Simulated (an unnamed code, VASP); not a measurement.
KMg6Zn in VASP and in the unnamed code

```
Zn K Mg
1.0
     5.19403    0.00000    0.00000
     0.00000    3.38719    5.78567
     0.00000   -3.38719    5.78567
Zn K Mg
1 1 6
Direct
  0.00171 0.85319 0.85132
  0.50294 0.66300 0.67667
  0.49269 0.16169 0.15906
  0.49255 0.67604 0.16170
  0.50127 0.16083 0.67790
  0.00605 0.34244 0.32552
  0.00302 0.85001 0.30475
  0.99452 0.30629 0.84152
```

Change from the starting cell: atoms moved at random, drawn with an rms of 0.05 Å.

Alike in both runs: task single point; functional PBE; k mesh 5 × 5 × 5; occupations fermi-dirac, width 0.05 eV; no spin polarisation.

|  | VASP | unnamed code |
| --- | --- | --- |
| version | VASP 6.6.1 | unnamed code |
| potentials or method | VASP PAW PBE potentials, release 64 (Zn, K_sv, Mg) | unnamed-code PAW |
| plane-wave cutoff (eV) | 520 | 420 |
| valence electrons in the cell | 33 | 81 |

```csv
,VASP,unnamed code,unnamed code less VASP
gap on the k mesh at the Fermi level (eV),none,none,-
pressure (GPa),0.0,0.1,+0.06
"traceless stress, the component that is largest in VASP (GPa)",0.81,0.81,+0.003
rms of the force components (eV/Å),0.089,0.089,-0.0002
```

Atom by atom the forces differ by 0.002 eV/Å (rms over components). A gap of «none» marks a metal or a gap that the smearing closes. The functional is the same, so the differences come from potentials, cutoffs and numerics. VASP's potentials hold 33 valence electrons a cell and the unnamed code's 81, so a difference there can come from the potentials and not from the codes.

Time and hardware:

- unnamed code: 7.5 s of wall time on 4 threads of an Intel Xeon Platinum 8488C (Sapphire Rapids), started by `dft run input.yaml --threads 4 --pin off --max-ram 10240MiB --backend cpu --events-out ev --progress --plain --runs-dir out`.

Each time is that of a single run on a shared host, so it is rough. A time includes anything else that the run computed. The unnamed code was a development build. These times show the scale of the cost.
